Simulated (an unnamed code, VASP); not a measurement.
## Two plane-wave programs on Li7Si

```
Li Si
1.0
    -2.88624    2.88624    2.88624
     2.88624   -2.88624    2.88624
     2.88624    2.88624   -2.88624
Li Si
7 1
Direct
  0.00000 0.50000 0.50000
  0.50000 0.50000 0.00000
  0.50000 0.00000 0.50000
  0.00000 0.00000 0.50000
  0.00000 0.50000 0.00000
  0.50000 0.00000 0.00000
  0.50000 0.50000 0.50000
  0.00000 0.00000 0.00000
```

Change from the starting cell: species swapped into the Fe7Co type (Im-3m, No. 229).

Alike in both runs: task relaxation of cell and atoms; functional PBE; k mesh 4 × 4 × 4; occupations gaussian, width 0.1 eV; no spin polarisation.

|  | VASP | unnamed code |
| --- | --- | --- |
| version | VASP 6.6.1 | unnamed code |
| potentials or method | VASP PAW PBE potentials, release 64 (Li_sv, Si), cutoff 600 eV | scalar-relativistic, plane waves, PAW |
| valence electrons in the cell | 25 | 25 |

```csv
,VASP,unnamed code,unnamed code less VASP
"gap on the k mesh at the Fermi level, each at its own relaxed structure (eV)",none,none,-
relaxed volume (Å³/atom),16.23,16.30,+0.065
relaxed cell length with the largest relative difference (Å),5.526,5.533,+0.0074
```

A gap of «none» marks a metal or a gap that the smearing closes.

The k mesh is coarse, so the values compare programs but aren't converged. Noted on VASP's run: the cutoff is short for stress, so the pressure is rough; the volume moved by over 15 %.

Time and hardware:

|  | VASP | unnamed code |
| --- | --- | --- |
| wall time | not given | 7 s |
| run on | 1 core | 1 thread |
| processor | Intel Xeon 8259CL | Intel Xeon Platinum 8259CL (Skylake/Cascade Lake) |
| launch command | `mpirun -np 1 vasp_std > vasp.out` | `dft run input.yaml --threads 1 --pin off --max-ram 2048MiB --backend cpu --events-out ev --progress --plain --runs-dir out` |

Each run was timed once on a shared host, so it is rough. The unnamed code's time covers its whole relaxation, of 5 steps. The unnamed code was a development build.
